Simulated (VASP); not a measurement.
# Au (Fm-3m) in VASP: single point with PBE

Aim: the single point of Au with PBE.

All numbers are computed with VASP 6.6.1; they aren't measurements. Logs are shortened: lines on timing, memory, paths and dates and some standing lists are left out, and cuts for length are marked.

## 1. The cell of the first run

Symmetry: Fm-3m, No. 225, cubic system. Conventional cell: a = 4.166 Å, b = 4.166 Å, c = 4.166 Å, α = 90.00°, β = 90.00°, γ = 90.00°. Au (site symmetry m-3m) has 12 Au at 2.95 Å within 3.9 Å.

## 2. Single point, PBE

The input, INCAR:

```
SYSTEM = Au
  PREC = Accurate
  ENCUT = 500
  EDIFF = 1E-6
  ISMEAR = 0
  SIGMA = 0.1
  LREAL = .False.
  LASPH = .True.
  NELM = 120
  ALGO = Normal
  ISIF = 2
  LWAVE = .False.
  LCHARG = .False.
  GGA = PE
  NBANDS = 12
  GGA_COMPAT = .False.
```

The input, KPOINTS:

```
regular mesh
0
Gamma
  8 8 8
  0 0 0
```

The input, POSCAR:

```
Au
1.0
    0.0000000000      2.0828567335      2.0828567335
    2.0828567335      0.0000000000      2.0828567335
    2.0828567335      2.0828567335      0.0000000000
Au
1
Direct
    0.0000000000      0.0000000000      0.0000000000
```

Potentials or basis: VASP PAW PBE potentials, release 64 (Au).

Launch:

```
> cat potpaw_PBE.64/Au/POTCAR > POTCAR
> mpirun -np 1 vasp_std > vasp.out
```

OUTCAR:

```text
SYSTEM = Au
   PREC = Accurate
   ENCUT = 500
   EDIFF = 1E-6
   ISMEAR = 0
   LREAL = .False.
   LASPH = .True.
   NELM = 120
   ISIF = 2
   GGA = PE

 ion  position               nearest neighbor table
   1  0.000  0.000  0.000-

  LATTYP: Found a face centered cubic cell.
 ALAT       =     4.1657134670

  Lattice vectors:

 A1 = (   0.0000000000,   2.0828567335,   2.0828567335)
 A2 = (   2.0828567335,   0.0000000000,   2.0828567335)
 A3 = (   2.0828567335,   2.0828567335,   0.0000000000)

Analysis of symmetry for initial positions (statically):
=====================================================================
 Subroutine PRICEL returns:
 Original cell was already a primitive cell.

 Routine SETGRP: Setting up the symmetry group for a
 face centered cubic supercell.

 Subroutine GETGRP returns: Found 48 space group operations
 (whereof 48 operations were pure point group operations)
 out of a pool of 48 trial point group operations.

The static configuration has the point symmetry O_h .

Analysis of symmetry for dynamics (positions and initial velocities):
=====================================================================
 Subroutine PRICEL returns:
 Original cell was already a primitive cell.

 Routine SETGRP: Setting up the symmetry group for a
 face centered cubic supercell.

 Subroutine GETGRP returns: Found 48 space group operations
 (whereof 48 operations were pure point group operations)
 out of a pool of 48 trial point group operations.

The dynamic configuration has the point symmetry O_h .

 Subroutine INISYM returns: Found 48 space group operations
 (whereof 48 operations are pure point group operations),
 and found     1 'primitive' translations

----------------------------------------------------------------------------------------

                                     Primitive cell

  volume of cell :      18.0721

  direct lattice vectors                    reciprocal lattice vectors
     0.000000000  2.082856733  2.082856733    -0.240054917  0.240054917  0.240054917
     2.082856733  0.000000000  2.082856733     0.240054917 -0.240054917  0.240054917
     2.082856733  2.082856733  0.000000000     0.240054917  0.240054917 -0.240054917

  length of vectors
     2.945604241  2.945604241  2.945604241     0.415787313  0.415787313  0.415787313

  position of ions in fractional coordinates (direct lattice)
     0.000000000  0.000000000  0.000000000

  ion indices of the primitive-cell ions
   primitive index   ion index
                 1           1

----------------------------------------------------------------------------------------

 KPOINTS: regular mesh

Automatic generation of k-mesh.
 Grid dimensions read from file:
 generate k-points for:    8    8    8

 Generating k-lattice:

  Cartesian coordinates                     Fractional coordinates (reciprocal lattice)
    -0.030006865  0.030006865  0.030006865     0.125000000  0.000000000  0.000000000
     0.030006865 -0.030006865  0.030006865     0.000000000  0.125000000  0.000000000
     0.030006865  0.030006865 -0.030006865     0.000000000  0.000000000  0.125000000

  Length of vectors
     0.051973414  0.051973414  0.051973414

  Shift w.r.t. Gamma in fractional coordinates (k-lattice)
     0.000000000  0.000000000  0.000000000

 Subroutine IBZKPT returns following result:
 ===========================================

 Found     29 irreducible k-points:

 Following reciprocal coordinates:
            Coordinates               Weight
  0.000000  0.000000  0.000000      1.000000
  0.125000  0.000000  0.000000      8.000000
  0.250000  0.000000  0.000000      8.000000
  0.375000  0.000000  0.000000      8.000000
  0.500000  0.000000  0.000000      4.000000
  0.125000  0.125000  0.000000      6.000000
[... 16 lines left out ...]
  0.500000  0.250000  0.125000     48.000000
 -0.375000  0.250000  0.125000     24.000000
 [... further k-points ...]
   k-points           NKPTS =     29   k-points in BZ     NKDIM =     29   number of bands    NBANDS=     12
   number of dos      NEDOS =    301   number of ions     NIONS =      1
   total plane-waves  NPLWV =  13824
   dimension x,y,z NGX =    24 NGY =   24 NGZ =   24
   dimension x,y,z NGXF=    48 NGYF=   48 NGZF=   48
   ions per type =               1
   NGX,Y,Z   is equivalent  to a cutoff of  13.55, 13.55, 13.55 a.u.
   NGXF,Y,Z  is equivalent  to a cutoff of  27.09, 27.09, 27.09 a.u.
 SYSTEM =  Au
   PREC   = accura    normal or accurate (medium, high low for compatibility)
   ISTART =      0    job   : 0-new  1-cont  2-samecut
   ICHARG =      2    charge: 1-file 2-atom 10-const
   ISPIN  =      1    spin polarized calculation?
   LNONCOLLINEAR =      F non collinear calculations
   LSORBIT =      F    spin-orbit coupling
   LASPH  =      T    aspherical Exc in radial PAW
   ENCUT  =  500.0 eV  36.75 Ry    6.06 a.u.   5.37  5.37  5.37*2*pi/ulx,y,z
   NELM   =    120;   NELMIN=  2; NELMDL= -5     # of ELM steps
   EDIFF  = 0.1E-05   stopping-criterion for ELM
   LREAL  =      F    real-space projection
   EDIFFG = 0.1E-04   stopping-criterion for IOM
   NSW    =      0    number of steps for IOM
   IBRION =     -1    ionic relax: 0-MD 1-quasi-New 2-CG
   NFREE  =      0    steps in history (QN), initial steepest desc. (CG)
   ISIF   =      2    stress and relaxation
   ISYM   =      2    0-nonsym 1-usesym 2-fastsym
   POTIM  = 0.5000    time-step for ionic-motion
   TEBEG  =    0.0;   TEEND  =   0.0 temperature during run
   PSTRESS=    0.0 pullay stress
   NELECT =      11.0000    total number of electrons
   NUPDOWN=      -1.0000    fix difference up-down
   EMIN   =  10.00;   EMAX   =-10.00  energy-range for DOS
   EFERMI =   0.00;   METHOD = LEGACY
   ISMEAR =     0;   SIGMA  =   0.10  broadening in eV -4-tet -1-fermi 0-gaus
   EFERMI_NEDOS =   21; number of points for ismear=-14 and -15
   IALGO  =     38    algorithm
   IMIX   =      4    mixing-type and parameters
     AMIX     =   0.40;   BMIX     =  1.00
     AMIX_MAG =   1.60;   BMIX_MAG =  1.00
  volume/ion in A,a.u.               =      18.07       121.96
  Fermi-wavevector in a.u.,A,eV,Ry     =   1.387404  2.621814 26.189723  1.924890
  Thomas-Fermi vector in A             =   2.511628
   LORBIT       =      0    0 simple, 1 ext, 2 COOP (PROOUT), +10 PAW based schemes
   GGA     = PE    functional components
   LHFCALC =     F    Hartree Fock is set to
   AEXX    =    0.0000 exact exchange contribution
   IVDW    =     0    specifies the selected vdW correction
   LEPSILON=     F    determine dielectric tensor
   LRPA    =     F    only Hartree local field effects (RPA)
 non-spin polarized calculation
 Gauss-broadening in eV      SIGMA  =   0.10
  energy-cutoff  :      500.00
  volume of cell :       18.07
 maximum number of plane-waves:       471
 NGX is ok and might be reduce to    24

 number of electron      11.0000001 magnetization

 Free energy of the ion-electron system (eV)
  ---------------------------------------------------
  ext. energy  EPLUGINS =         0.00000000
  ---------------------------------------------------
  free energy    TOTEN  =        -3.18813257 eV

  energy without entropy =       -3.18504005  energy(sigma->0) =       -3.18658631

 E-fermi :   8.4255     XC(G=0): -12.3660

 val. band max:        8.3512094542   @ k =   0.5000   0.2500   0.1250
 cond. band min:       8.6294605216   @ k =   0.5000   0.3750   0.1250
 fundamental gap:      0.2782510674
 Fermi energy:         8.4255048636

 k-point     1 :       0.0000    0.0000    0.0000
  band No.  band energies     occupation
      1      -0.7237      2.00000
      2       4.1428      2.00000
      3       4.1428      2.00000
      4       4.1428      2.00000
      5       5.5087      2.00000
      6       5.5087      2.00000
      7      23.1127      0.00000
      8      26.7740      0.00000
      9      26.7740      0.00000
     10      26.7740      0.00000
     11      31.4943      0.00000
     12      35.5239      0.00000

 k-point     2 :       0.1250    0.0000    0.0000
  band No.  band energies     occupation
      1      -0.2192      2.00000
      2       4.0092      2.00000
      3       4.2925      2.00000
      4       4.2925      2.00000
      5       5.4583      2.00000
      6       5.4583      2.00000
      7      23.3818      0.00000
      8      24.2980      0.00000
      9      27.2875      0.00000
     10      27.2875      0.00000
     11      31.2511      0.00000
     12      33.3556      0.00000

 k-point     3 :       0.2500    0.0000    0.0000
  band No.  band energies     occupation
      1       0.9953      2.00000
      2       4.0415      2.00000
      3       4.3977      2.00000
      4       4.3977      2.00000
      5       5.6631      2.00000
      6       5.6631      2.00000
      7      19.3138      0.00000
      8      24.0555      0.00000
      9      27.7901      0.00000
     10      27.7901      0.00000
     11      29.8208      0.00000
     12      31.0686      0.00000
[... 286 lines left out ...]
 k-point    23 :       0.5000    0.2500    0.1250
  band No.  band energies     occupation
      1       2.6816      2.00000
      2       3.7210      2.00000
      3       3.8978      2.00000
      4       5.0921      2.00000
      5       6.1577      2.00000
      6       8.3512      1.70660
      7      15.2507      0.00000
      8      20.0437      0.00000
      9      22.4676      0.00000
     10      26.6205      0.00000
     11      30.4814      0.00000
     12      33.8291      0.00000

 k-point    24 :      -0.3750    0.2500    0.1250
  band No.  band energies     occupation
      1       2.6825      2.00000
      2       3.5519      2.00000
      3       4.5722      2.00000
      4       4.9043      2.00000
      5       6.4696      2.00000
      6      11.1330      0.00000
      7      11.3398      0.00000
      8      20.2527      0.00000
      9      21.3098      0.00000
     10      25.8925      0.00000
     11      31.7677      0.00000
     12      34.8104      0.00000

 [... further k-points ...]

------------------------ aborting loop because EDIFF is reached ----------------------------------------

  FORCE on cell =-STRESS in cart. coord.  units (eV):
  Direction    XX          YY          ZZ          XY          YZ          ZX
  --------------------------------------------------------------------------------------
  -------------------------------------------------------------------------------------
  Total       -0.0316047     -0.0316047     -0.0316047     -0.0000000      0.0000000     -0.0000000
  in kB       -2.8019057     -2.8019057     -2.8019057     -0.0000000      0.0000000     -0.0000000
  external PRESSURE =      -2.8019057 kB  Pullay stress =       0.0000000 kB

 VOLUME and BASIS-vectors are now :
 -----------------------------------------------------------------------------
  energy-cutoff  :      500.00
  volume of cell :       18.07
      direct lattice vectors                 reciprocal lattice vectors
     0.000000000  2.082856733  2.082856733    -0.240054917  0.240054917  0.240054917
     2.082856733  0.000000000  2.082856733     0.240054917 -0.240054917  0.240054917
     2.082856733  2.082856733  0.000000000     0.240054917  0.240054917 -0.240054917

 POSITION                                       TOTAL-FORCE (eV/Angst)
 -----------------------------------------------------------------------------------
      0.00000      0.00000      0.00000         0.000000      0.000000      0.000000
 -----------------------------------------------------------------------------------
    total drift:                               -0.000000      0.000000     -0.000000

  FREE ENERGIE OF THE ION-ELECTRON SYSTEM (eV)
  ---------------------------------------------------
  free  energy   TOTEN  =        -3.1881325697 eV

  energy  without entropy=       -3.1850400532  energy(sigma->0) =       -3.18658631
```

Wall time 5 s (1 thread of Intel Xeon 8481C, shared host); peak memory 0.14 GiB.

What came out:

| Item | Value |
| --- | --- |
| Free energy | -3.1881 eV |
| Pressure | -0.3 GPa |
| Band gap on the k mesh | zero (an odd number of electrons rules out a gap without spin polarisation) |

Levels at points of the mesh, in eV from the Fermi level:
```tsv
k point	band 3	band 4	band 5	band 6	band 7	band 8	band 9	band 10
(0.00, 0.00, 0.00)	-4.28	-4.28	-2.92	-2.92	14.69	18.35	18.35	18.35
(0.50, 0.00, 0.00)	-4.31	-1.83	-1.83	-0.59	2.87	14.13	16.79	16.79
(0.50, 0.50, 0.00)	-1.88	-1.54	-1.54	1.29	5.42	9.94	9.94	16.68
```

Caveat: spin-orbit coupling is left out, which moves the levels of the heavy elements.

The gap in the log of VASP goes by the Fermi energy; the results here count the filled bands.